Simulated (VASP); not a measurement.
**Mn: single point with BLYP**

The system is Mn.

```
Mn
1.0
    -1.35112    1.35112    1.35112
     1.35112   -1.35112    1.35112
     1.35112    1.35112   -1.35112
Mn
1
Direct
  0.00000 0.00000 0.00000
```

This cell differs from its parent crystal: volume scaled by 0.88.

* Program: VASP 6.6.1
* Task: single point
* Functional: BLYP
* Potentials or basis: VASP PAW PBE potentials, release 64 (Mn_pv)
* Cutoff: 520 eV
* k mesh: 18 × 18 × 18
* Occupations: fermi-dirac, width 0.1 eV
* Spin: no spin polarisation

| Property | Result |
| --- | --- |
| Pressure | 42.4 GPa |

Levels at points of the mesh, in eV from the Fermi level:
| k point | band 3 | band 4 | band 5 | band 6 | band 7 | band 8 | band 9 | band 10 |
| --- | --- | --- | --- | --- | --- | --- | --- | --- |
| (0.00, 0.00, 0.00) | -47.81 | -8.83 | -1.84 | -1.84 | -1.84 | 0.39 | 0.39 | 24.68 |
| (0.50, 0.00, 0.00) | -47.81 | -5.42 | -3.46 | 0.38 | 0.73 | 1.07 | 2.15 | 10.38 |
| (0.50, 0.50, 0.50) | -48.51 | -5.35 | -5.35 | 1.74 | 1.74 | 1.74 | 11.53 | 11.53 |

It took 20 s on 1 thread of Intel(R) Xeon(R) Platinum 8375C CPU @ 2.90GHz (Ice Lake) (shared host), peak memory 0.13 GiB.

Caveat: the PAW data sets were made with another functional, which shifts forces and pressure a little; the run has no spin polarisation. Spin polarisation is off, so any magnetic state and its effect on volume and gap are missing.
